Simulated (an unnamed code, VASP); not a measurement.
# One calculation of BaTe, two programs

```xyz
4
Lattice="5.9135 0.0000 0.0000 -2.9567 5.1212 0.0000 0.0000 0.0000 6.9314" Properties=species:S:1:pos:R:3 pbc="T T T"
Ba    0.0000    3.4142    1.7329
Ba    2.9567    1.7071    5.1986
Te    2.9567    1.7071    1.7329
Te    0.0000    3.4142    5.1986
```

Alike in both runs: task single point; functional PBE; k mesh 6 × 6 × 4; no spin polarisation.

```csv
,VASP,unnamed code
version,VASP 6.6.1,unnamed code
potentials or method,"VASP PAW PBE potentials, release 64 (Ba_sv, Te)","plane waves, PAW"
plane-wave cutoff (eV),520,420
occupations,"gaussian, width 0.01 eV",fixed
valence electrons in the cell,32,52
```

|  | VASP | unnamed code | unnamed code less VASP |
| --- | --- | --- | --- |
| gap on the k mesh at the Fermi level (eV) | 1.83 | 1.91 | +0.080 |
| pressure (GPa) | 1.0 | 0.7 | -0.26 |
| traceless stress, the component that is largest in VASP (GPa) | 0.16 | 0.10 | -0.059 |

VASP's potentials hold 32 valence electrons a cell and the unnamed code's 52, so a difference there can come from the potentials and not from the codes.

Neither program's run includes spin-orbit coupling.

Cost of the runs:

- unnamed code: 4.2 s of wall time on 2 threads of an Arm Neoverse V1, started by `dft run input.yaml --threads 2 --pin off --max-ram 2764MiB --backend cpu --events-out ev --progress --plain --runs-dir out`.

Each run was timed once on a host shared with other jobs, which can slow it. A time includes anything else that the run computed. The unnamed code was a development build.
